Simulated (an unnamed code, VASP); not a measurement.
# MoS2: VASP beside the unnamed code

```
Mo S
1.0
     3.12233    0.00000    0.00000
    -1.56116    2.70401    0.00000
     0.00000    0.00000   12.08257
Mo S
2 4
Direct
  0.66667 0.33333 0.25000
  0.33333 0.66667 0.75000
  0.66667 0.33333 0.62137
  0.33333 0.66667 0.37863
  0.66667 0.33333 0.87863
  0.33333 0.66667 0.12137
```

Alike in both runs: functional LDA; k mesh 12 × 12 × 4; occupations gaussian, width 0.02 eV; no spin polarisation.

The unnamed code relaxed the structure, and its values are those at the end. VASP's run is a single point on that final structure, the one shown.

|  | VASP | unnamed code |
| --- | --- | --- |
| version | VASP 6.6.1 | unnamed code |
| potentials or method | VASP PAW LDA potentials, release 64 (Mo_sv, S), cutoff 520 eV | scalar-relativistic, plane waves, PAW |
| valence electrons in the cell | 52 | 52 |

The unnamed code gave:

```
gap on the k mesh at the Fermi level (eV) : 0.73
least direct gap on the mesh (eV)         : 1.76
pressure (GPa)                            : 0.0
rms of the force components (eV/Å)        : 0.000
```

Task: Which values does VASP return?

Result: gap on the k mesh at the Fermi level (eV): 0.74; least direct gap on the mesh (eV): 1.77; pressure (GPa): 0.1; rms of the force components (eV/Å): 0.007.

LDA's correlation is that of Perdew and Zunger in VASP and of Perdew and Wang (1992) in the unnamed code.

Cost of the runs:

|  | VASP | unnamed code |
| --- | --- | --- |
| wall time | not given | 3.1 s |
| run on | 1 core | 4 threads |
| processor | Intel Xeon Platinum 8375C (Ice Lake) | Intel Xeon 6975P-C (Granite Rapids) |
| launch command | `mpirun -np 1 vasp_std > vasp.out` | `dft run input.yaml --threads 4 --pin off --max-ram 10240MiB --backend cpu --events-out ev --progress --plain --runs-dir out` |

Each time is that of a single run on a shared host, so it is rough. The unnamed code's time covers its whole relaxation, of 2 steps. The unnamed code was a development build. These times show the scale of the cost.
